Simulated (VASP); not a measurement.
## Si3N4: single point with LDA

The system is Si3N4.

```
Si N
1.0
     7.60200    0.00000    0.00000
    -3.80100    6.58353    0.00000
     0.00000    0.00000    2.90600
Si N
6 8
Direct
  0.76847 0.17453 0.25000
  0.59394 0.76847 0.75000
  0.82547 0.59394 0.25000
  0.23153 0.82547 0.75000
  0.40606 0.23153 0.25000
  0.17453 0.40606 0.75000
  0.03054 0.33023 0.24590
  0.70031 0.03054 0.74590
  0.66977 0.70031 0.24590
  0.96946 0.66977 0.74590
  0.29969 0.96946 0.24590
  0.33023 0.29969 0.74590
  0.66667 0.33333 0.25020
  0.33333 0.66667 0.75020
```

```json
{
 "Program": "VASP 6.6.1",
 "Task": "single point",
 "Functional": "LDA",
 "Potentials or basis": "VASP PAW LDA potentials, release 64 (Si, N)",
 "Cutoff": "520 eV",
 "k mesh": "3 × 3 × 6",
 "Occupations": "gaussian, width 0.1 eV",
 "Spin": "no spin polarisation",
 "Dipole correction": "no",
 "Further INCAR settings": "ALGO = Normal; EDIFF = 1e-06; NBANDS = 45"
}
```

```yaml
Pressure: -2.7 GPa
Largest_force: 0.294 eV/Å
Band_gap_on_the_k_mesh: 4.13 eV (least direct gap 4.34 eV)
```

Forces on the atoms (eV/Å):
```
Si  -0.037  0.045 -0.287
Si  -0.057 -0.009 -0.287
Si  -0.021 -0.054 -0.287
Si   0.037 -0.045 -0.287
Si   0.057  0.009 -0.287
Si   0.021  0.054 -0.287
N   -0.032 -0.017  0.292
N   -0.001 -0.036  0.292
N    0.031 -0.019  0.292
N    0.032  0.017  0.292
N    0.001  0.036  0.292
N   -0.031  0.019  0.292
N    0.000  0.000 -0.013
N    0.000  0.000 -0.013
```

Stress tensor (GPa, compression positive):
```
-2.53  0.00  0.00
 0.00 -2.53  0.00
 0.00  0.00 -2.95
```

Levels at points of the mesh, in eV from the valence-band top:
| k point | band 29 | band 30 | band 31 | band 32 | band 33 | band 34 | band 35 | band 36 |
| --- | --- | --- | --- | --- | --- | --- | --- | --- |
| (0.00, 0.00, 0.00) | -1.32 | -0.48 | -0.40 | -0.20 | 4.13 | 4.61 | 4.74 | 4.74 |
| (0.00, 0.00, 0.50) | -1.66 | -1.66 | -1.38 | -1.38 | 4.52 | 4.52 | 4.55 | 4.55 |

It took 62 s on 1 thread of Intel(R) Xeon(R) Platinum 8259CL CPU @ 2.50GHz (Skylake/Cascade Lake), with other jobs on the host, peak memory 0.24 GiB.

A k mesh can miss the band edges.
